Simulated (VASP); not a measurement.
# MgS (I4/mmm) in VASP: single point with LDA

Aim: the single point of MgS with LDA.

All numbers are computed with VASP 6.6.1; they aren't measurements. Logs are shortened: lines on timing, memory, paths and dates and some standing lists are left out, and cuts for length are marked.

## (1) The cell of the first run

It takes space group I4/mmm (No. 139, tetragonal). Conventional cell: a = 3.843 Å, b = 3.843 Å, c = 4.985 Å, α = 90.00°, β = 90.00°, γ = 90.00°. Mg (site symmetry 4/mmm) has 6 S at 2.49 to 2.72 Å within 3.3 Å. S (site symmetry 4/mmm) has 6 Mg at 2.49 to 2.72 Å within 3.3 Å.

## (2) Single point, LDA

INCAR

```
PREC     = Accurate       # precision mode
ENCUT    = 600            # plane-wave cutoff, eV
EDIFF    = 1E-6           # SCF threshold, eV
ISMEAR   = 0              # smearing method
SIGMA    = 0.02           # smearing width, eV
LREAL    = False          # projectors in reciprocal space
LASPH    = True           # aspherical terms in the spheres
NELM     = 120            # most SCF steps
ALGO     = Normal         # electronic algorithm
ISIF     = 2              # what is computed and relaxed
LWAVE    = False          # write WAVECAR
LCHARG   = False          # write CHGCAR
NBANDS   = 16             # bands
GGA_COMPAT= False
```

KPOINTS

```
Automatic mesh
0
Gamma
  8 8 6
```

POSCAR

```
MgS
1.0
    3.8425286630      0.0000000000      0.0000000000
    0.0000000000      3.8425286630      0.0000000000
    0.0000000000      0.0000000000      4.9845087012
Mg S
2 2
Direct
    0.0000000000      0.0000000000      0.0000000000
    0.5000000000      0.5000000000      0.5000000000
    0.5000000000      0.5000000000      0.0000000000
    0.0000000000      0.0000000000      0.5000000000
```

Potentials or basis: VASP PAW LDA potentials, release 64 (Mg, S).

Started as:

```bash
$ cat potpaw_LDA.64/Mg/POTCAR potpaw_LDA.64/S/POTCAR > POTCAR
$ mpirun -np 1 vasp_std > vasp.out
```

OUTCAR:

```text
PREC = Accurate
   ENCUT = 600
   EDIFF = 1E-6
   ISMEAR = 0
   LREAL = False
   LASPH = True
   NELM = 120
   ISIF = 2

 ion  position               nearest neighbor table
   1  0.000  0.000  0.000-   4 2.49   4 2.49   3 2.72   3 2.72   3 2.72   3 2.72
   2  0.500  0.500  0.500-   3 2.49   3 2.49   4 2.72   4 2.72   4 2.72   4 2.72
   3  0.500  0.500  0.000-   2 2.49   2 2.49   1 2.72   1 2.72   1 2.72   1 2.72
   4  0.000  0.000  0.500-   1 2.49   1 2.49   2 2.72   2 2.72   2 2.72   2 2.72

  LATTYP: Found a simple tetragonal cell.
 ALAT       =     3.8425286630
 C/A-ratio  =     1.2971949303

  Lattice vectors:

 A1 = (   3.8425286630,   0.0000000000,   0.0000000000)
 A2 = (   0.0000000000,   3.8425286630,   0.0000000000)
 A3 = (   0.0000000000,   0.0000000000,   4.9845087012)

Analysis of symmetry for initial positions (statically):
=====================================================================
 Subroutine PRICEL returns following result:

  LATTYP: Found a body centered tetragonal cell.
 ALAT       =     3.8425286630
 C/A-ratio  =     1.2971949303

  Lattice vectors:

 A1 = (  -1.9212643315,  -1.9212643315,  -2.4922543506)
 A2 = (   1.9212643315,   1.9212643315,  -2.4922543506)
 A3 = (   1.9212643315,  -1.9212643315,   2.4922543506)

   2 primitive cells build up your supercell.

 Routine SETGRP: Setting up the symmetry group for a
 simple tetragonal supercell.

 Subroutine GETGRP returns: Found 16 space group operations
 (whereof 16 operations were pure point group operations)
 out of a pool of 16 trial point group operations.

The static configuration has the point symmetry D_4h.

Analysis of symmetry for dynamics (positions and initial velocities):
=====================================================================
 Subroutine PRICEL returns following result:

  LATTYP: Found a body centered tetragonal cell.
 ALAT       =     3.8425286630
 C/A-ratio  =     1.2971949303

  Lattice vectors:

 A1 = (  -1.9212643315,  -1.9212643315,  -2.4922543506)
 A2 = (   1.9212643315,   1.9212643315,  -2.4922543506)
 A3 = (   1.9212643315,  -1.9212643315,   2.4922543506)

   2 primitive cells build up your supercell.

 Routine SETGRP: Setting up the symmetry group for a
 simple tetragonal supercell.

 Subroutine GETGRP returns: Found 16 space group operations
 (whereof 16 operations were pure point group operations)
 out of a pool of 16 trial point group operations.

The dynamic configuration has the point symmetry D_4h.

 Subroutine INISYM returns: Found 16 space group operations
 (whereof 16 operations are pure point group operations),
 and found     2 'primitive' translations

----------------------------------------------------------------------------------------

                                     Primitive cell

  volume of cell :      36.7982

  direct lattice vectors                    reciprocal lattice vectors
    -1.921264331 -1.921264331 -2.492254351    -0.000000000 -0.260245294 -0.200621578
     1.921264331  1.921264331 -2.492254351     0.260245294  0.000000000 -0.200621578
     1.921264331 -1.921264331  2.492254351     0.260245294 -0.260245294  0.000000000

  length of vectors
     3.686983186  3.686983186  3.686983186     0.328597977  0.328597977  0.368042424

  position of ions in fractional coordinates (direct lattice)
     0.000000000  0.000000000  0.000000000
     0.500000000  0.500000000  0.000000000

  ion indices of the primitive-cell ions
   primitive index   ion index
                 1           1
                 2           4

----------------------------------------------------------------------------------------

 KPOINTS: Automatic mesh

Automatic generation of k-mesh.
 Grid dimensions read from file:
 generate k-points for:    8    8    6

 Generating k-lattice:

  Cartesian coordinates                     Fractional coordinates (reciprocal lattice)
     0.032530662  0.000000000  0.000000000     0.125000000  0.000000000  0.000000000
     0.000000000  0.032530662  0.000000000     0.000000000  0.125000000  0.000000000
     0.000000000  0.000000000  0.033436930     0.000000000  0.000000000  0.166666667

  Length of vectors
     0.032530662  0.032530662  0.033436930

  Shift w.r.t. Gamma in fractional coordinates (k-lattice)
     0.000000000  0.000000000  0.000000000

 Subroutine IBZKPT returns following result:
 ===========================================

 Found     60 irreducible k-points:

 Following reciprocal coordinates:
            Coordinates               Weight
  0.000000  0.000000  0.000000      1.000000
  0.125000  0.000000  0.000000      4.000000
  0.250000  0.000000  0.000000      4.000000
  0.375000  0.000000  0.000000      4.000000
  0.500000  0.000000  0.000000      2.000000
  0.125000  0.125000  0.000000      4.000000
[... 16 lines left out ...]
  0.375000  0.125000  0.166667     16.000000
  0.500000  0.125000  0.166667      8.000000
 [... further k-points ...]
   k-points           NKPTS =     60   k-points in BZ     NKDIM =     60   number of bands    NBANDS=     16
   number of dos      NEDOS =    301   number of ions     NIONS =      4
   total plane-waves  NPLWV =  40960
   dimension x,y,z NGX =    32 NGY =   32 NGZ =   40
   dimension x,y,z NGXF=    64 NGYF=   64 NGZF=   80
   ions per type =               2   2
   NGX,Y,Z   is equivalent  to a cutoff of  13.84, 13.84, 13.34 a.u.
   NGXF,Y,Z  is equivalent  to a cutoff of  27.69, 27.69, 26.68 a.u.
 SYSTEM =  unknown system
   PREC   = accura    normal or accurate (medium, high low for compatibility)
   ISTART =      0    job   : 0-new  1-cont  2-samecut
   ICHARG =      2    charge: 1-file 2-atom 10-const
   ISPIN  =      1    spin polarized calculation?
   LNONCOLLINEAR =      F non collinear calculations
   LSORBIT =      F    spin-orbit coupling
   LASPH  =      T    aspherical Exc in radial PAW
   ENCUT  =  600.0 eV  44.10 Ry    6.64 a.u.   7.67  7.67  9.96*2*pi/ulx,y,z
   NELM   =    120;   NELMIN=  2; NELMDL= -5     # of ELM steps
   EDIFF  = 0.1E-05   stopping-criterion for ELM
   LREAL  =      F    real-space projection
   EDIFFG = 0.1E-04   stopping-criterion for IOM
   NSW    =      0    number of steps for IOM
   IBRION =     -1    ionic relax: 0-MD 1-quasi-New 2-CG
   NFREE  =      0    steps in history (QN), initial steepest desc. (CG)
   ISIF   =      2    stress and relaxation
   ISYM   =      2    0-nonsym 1-usesym 2-fastsym
   POTIM  = 0.5000    time-step for ionic-motion
   TEBEG  =    0.0;   TEEND  =   0.0 temperature during run
   PSTRESS=    0.0 pullay stress
   NELECT =      16.0000    total number of electrons
   NUPDOWN=      -1.0000    fix difference up-down
   EMIN   =  10.00;   EMAX   =-10.00  energy-range for DOS
   EFERMI =   0.00;   METHOD = LEGACY
   ISMEAR =     0;   SIGMA  =   0.02  broadening in eV -4-tet -1-fermi 0-gaus
   EFERMI_NEDOS =   21; number of points for ismear=-14 and -15
   IALGO  =     38    algorithm
   IMIX   =      4    mixing-type and parameters
     AMIX     =   0.40;   BMIX     =  1.00
     AMIX_MAG =   1.60;   BMIX_MAG =  1.00
  volume/ion in A,a.u.               =      18.40       124.16
  Fermi-wavevector in a.u.,A,eV,Ry     =   0.984380  1.860208 13.184090  0.969003
  Thomas-Fermi vector in A             =   2.115608
   LORBIT       =      0    0 simple, 1 ext, 2 COOP (PROOUT), +10 PAW based schemes
   GGA     = CA    functional components
   LHFCALC =     F    Hartree Fock is set to
   AEXX    =    0.0000 exact exchange contribution
   IVDW    =     0    specifies the selected vdW correction
   LEPSILON=     F    determine dielectric tensor
   LRPA    =     F    only Hartree local field effects (RPA)
 non-spin polarized calculation
 Gauss-broadening in eV      SIGMA  =   0.02
  energy-cutoff  :      600.00
  volume of cell :       73.60
 maximum number of plane-waves:      2483
 NGX is ok and might be reduce to    32

 number of electron      15.9999999 magnetization

 Free energy of the ion-electron system (eV)
  ---------------------------------------------------
  ext. energy  EPLUGINS =         0.00000000
  ---------------------------------------------------
  free energy    TOTEN  =       -18.94819812 eV

  energy without entropy =      -18.94819812  energy(sigma->0) =      -18.94819812

 E-fermi :   3.4085     XC(G=0):  -9.7993

 val. band max:        3.3183178232   @ k =   0.0000   0.0000   0.0000
 cond. band min:       5.4780924768   @ k =   0.0000   0.0000   0.0000
 fundamental gap:      2.1597746536
 Fermi energy:         3.4085393277

 k-point     1 :       0.0000    0.0000    0.0000
  band No.  band energies     occupation
      1      -9.2254      2.00000
      2      -7.4806      2.00000
      3      -0.7717      2.00000
      4       1.3353      2.00000
      5       1.3353      2.00000
      6       2.8850      2.00000
[... 8 lines left out ...]
     15      12.8188      0.00000
     16      13.8926      0.00000

 k-point     2 :       0.1250    0.0000    0.0000
  band No.  band energies     occupation
      1      -9.1361      2.00000
      2      -7.4962      2.00000
      3      -0.6607      2.00000
      4       0.9033      2.00000
      5       1.4201      2.00000
      6       2.6599      2.00000
[... 8 lines left out ...]
     15      12.0148      0.00000
     16      13.2796      0.00000

 k-point     3 :       0.2500    0.0000    0.0000
  band No.  band energies     occupation
      1      -8.8825      2.00000
      2      -7.5723      2.00000
      3      -0.3346      2.00000
      4       0.1853      2.00000
      5       1.5195      2.00000
      6       1.6637      2.00000
[... 8 lines left out ...]
     15      11.4070      0.00000
     16      12.5562      0.00000
[... 362 lines left out ...]
 k-point    23 :       0.3750    0.1250    0.1667
  band No.  band energies     occupation
      1      -8.3841      2.00000
      2      -7.7728      2.00000
      3      -0.7272      2.00000
      4      -0.0650      2.00000
      5       0.8070      2.00000
      6       1.9371      2.00000
[... 8 lines left out ...]
     15      11.5231      0.00000
     16      11.8979      0.00000

 k-point    24 :       0.5000    0.1250    0.1667
  band No.  band energies     occupation
      1      -8.0341      2.00000
      2      -8.0341      2.00000
      3      -0.6063      2.00000
      4      -0.6063      2.00000
      5       1.3567      2.00000
      6       1.3567      2.00000
[... 8 lines left out ...]
     15      11.5415      0.00000
     16      11.5415      0.00000

 [... further k-points ...]

------------------------ aborting loop because EDIFF is reached ----------------------------------------

  FORCE on cell =-STRESS in cart. coord.  units (eV):
  Direction    XX          YY          ZZ          XY          YZ          ZX
  --------------------------------------------------------------------------------------
  -------------------------------------------------------------------------------------
  Total       -3.6612592     -3.6612592     -0.2346697      0.0000000      0.0000000      0.0000000
  in kB      -79.7047991    -79.7047991     -5.1087062      0.0000000      0.0000000      0.0000000
  external PRESSURE =     -54.8394348 kB  Pullay stress =       0.0000000 kB

 VOLUME and BASIS-vectors are now :
 -----------------------------------------------------------------------------
  energy-cutoff  :      600.00
  volume of cell :       73.60
      direct lattice vectors                 reciprocal lattice vectors
     3.842528663  0.000000000  0.000000000     0.260245294  0.000000000  0.000000000
     0.000000000  3.842528663  0.000000000     0.000000000  0.260245294  0.000000000
     0.000000000  0.000000000  4.984508701     0.000000000  0.000000000  0.200621578

 POSITION                                       TOTAL-FORCE (eV/Angst)
 -----------------------------------------------------------------------------------
      0.00000      0.00000      0.00000         0.000000      0.000000      0.000000
      1.92126      1.92126      2.49225        -0.000000     -0.000000      0.000000
      1.92126      1.92126      0.00000        -0.000000     -0.000000     -0.000000
      0.00000      0.00000      2.49225         0.000000      0.000000      0.000000
 -----------------------------------------------------------------------------------
    total drift:                                0.000000     -0.000000     -0.000000

  FREE ENERGIE OF THE ION-ELECTRON SYSTEM (eV)
  ---------------------------------------------------
  free  energy   TOTEN  =       -18.9481981158 eV

  energy  without entropy=      -18.9481981158  energy(sigma->0) =      -18.94819812
```

Wall time 48 s (1 thread of Intel Xeon (Emerald Rapids), shared host); peak memory 0.22 GiB.

What came out:

```
Free energy            : -18.9482 eV
Pressure               : -5.5 GPa
Band gap on the k mesh : 2.16 eV
```

Levels at points of the mesh, in eV from the valence-band top:
| k point | band 5 | band 6 | band 7 | band 8 | band 9 | band 10 | band 11 | band 12 |
| --- | --- | --- | --- | --- | --- | --- | --- | --- |
| (0.00, 0.00, 0.00) | -1.98 | -0.43 | 0.00 | 0.00 | 2.16 | 3.03 | 4.05 | 7.49 |
| (0.50, 0.00, 0.00) | -2.47 | -2.47 | -0.86 | -0.86 | 5.03 | 5.03 | 6.96 | 6.96 |
| (0.50, 0.50, 0.00) | -1.98 | -1.98 | -1.25 | -1.25 | 2.53 | 2.53 | 4.39 | 4.39 |
| (0.00, 0.00, 0.50) | -1.16 | -1.16 | -1.16 | -1.16 | 4.77 | 4.77 | 5.45 | 5.45 |
| (0.50, 0.00, 0.50) | -0.79 | -0.79 | -0.60 | -0.60 | 4.10 | 4.10 | 6.13 | 6.13 |
| (0.50, 0.50, 0.50) | -3.10 | -3.10 | -2.82 | -2.82 | 5.30 | 5.30 | 7.95 | 7.95 |

Caveat: the stress differs along the axes, from -8 to -1 GPa.
